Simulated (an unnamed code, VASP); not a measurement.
**MnCu5 in VASP and in the unnamed code**

```xyz
6
Lattice="2.6391 0.0000 0.0000 0.0000 2.6391 0.0000 0.0000 0.0000 10.6192" Properties=species:S:1:pos:R:3 pbc="T T T"
Mn    1.3196    1.3196    5.3096
Cu    0.0000    0.0000    0.0000
Cu    1.3196    1.3196    1.7344
Cu    0.0000    0.0000    3.4843
Cu    0.0000    0.0000    7.1349
Cu    1.3196    1.3196    8.8849
```

Alike in both runs: functional PBE; k mesh 14 × 14 × 4; occupations gaussian, width 0.1 eV; collinear spin.

The unnamed code relaxed the structure, and its values are those at the end. VASP's run is a single point on that final structure, the one shown.

|  | VASP | unnamed code |
| --- | --- | --- |
| version | VASP 6.6.1 | unnamed code |
| potentials or method | VASP PAW PBE potentials, release 64 (Mn_pv, Cu) | scalar-relativistic, plane waves, PAW |
| plane-wave cutoff (eV) | 600 | 420 |
| valence electrons in the cell | 68 | 110 |

|  | VASP | unnamed code | unnamed code less VASP |
| --- | --- | --- | --- |
| gap on the k mesh at the Fermi level (eV) | none | none | - |
| pressure (GPa) | 0.6 | 0.0 | -0.59 |
| net moment per atom (μB) | 0.60 | 0.60 | -0.001 |
| size of the moment on the site where the two differ most (μB) | 3.39 | 3.35 | -0.040 |

Site moments also hang on the region over which each program counts them. A gap of «none» marks a metal or a gap that the smearing closes. The functional is the same, so the differences come from potentials, cutoffs and numerics. VASP's potentials hold 68 valence electrons a cell and the unnamed code's 110, so a difference there can come from the potentials and not from the codes.

Time and hardware:

- unnamed code: 18 min of wall time on 1 thread of an Intel Xeon at 2.5 GHz (Skylake/Cascade Lake), started by `dft run input.yaml --threads 1 --pin off --max-ram 2560MiB --backend cpu --events-out ev --progress --plain --runs-dir out`.

Each time is that of a single run on a shared host, so it is rough. The unnamed code's time covers its whole relaxation, of 6 steps. The unnamed code was a development build.
